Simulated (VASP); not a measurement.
A run of VASP 6.6.1 is set up as follows.

File INCAR:

```
PREC = Accurate ; ENCUT = 820
EDIFF = 1E-6 ; ISMEAR = -1
SIGMA = 0.05 ; LREAL = F
LASPH = T ; NELM = 200
ALGO = Normal ; ISIF = 2
LWAVE = F ; LCHARG = T
LMAXMIX = 4 ; LDAU = T
LDAUTYPE = 2 ; LDAUL = 2 -1
LDAUU = 4.5 0 ; LDAUJ = 0 0
LDAUPRINT = 1 ; GGA = PS
LELF = T ; LVHAR = T
NBANDS = 33 ; GGA_COMPAT = F
```

KPOINTS

```
regular mesh
0
Gamma
  8 8 6
```

File POSCAR:

```
CuO
1.0
    3.1754955000      0.0000000000      0.0000000000
    0.0000000000      3.1754955000      0.0000000000
    0.0000000000      0.0000000000      4.6495318700
Cu O
2 2
Direct
    0.0000000000      0.0000000000      0.0000000000
    0.5000000000      0.5000000000      0.0000000000
    0.5000000000      0.0000000000      0.2670000000
    0.0000000000      0.5000000000      0.7330000000
```

Potentials or basis: VASP PAW PBE potentials, release 64 (Cu_sv_GW, O).

Command:

```sh
$ cat potpaw_PBE.64/Cu_sv_GW/POTCAR potpaw_PBE.64/O/POTCAR > POTCAR
$ mpirun -np 1 vasp_std > vasp.out
```

(1) Predict the pressure.

(2) Estimate the largest force.

(3) Predict the band gap on the k mesh.

## Answers

(1) 7.2 GPa.

(2) 1.389 eV/Å.

(3) zero (bands 25 and 26 overlap by 1.21 eV).

Caveat: the stress differs along the axes, from -15 to 18 GPa; the PAW data sets were made with another functional, which shifts forces and pressure a little; U without spin polarisation on a metal has little footing.

The PBEsol+U single point behind this (4 atoms in its input) took 3.8 min (wall time) on one MPI rank of Intel Xeon Platinum 8259CL (Skylake/Cascade Lake). The host was shared, so the time is rough.
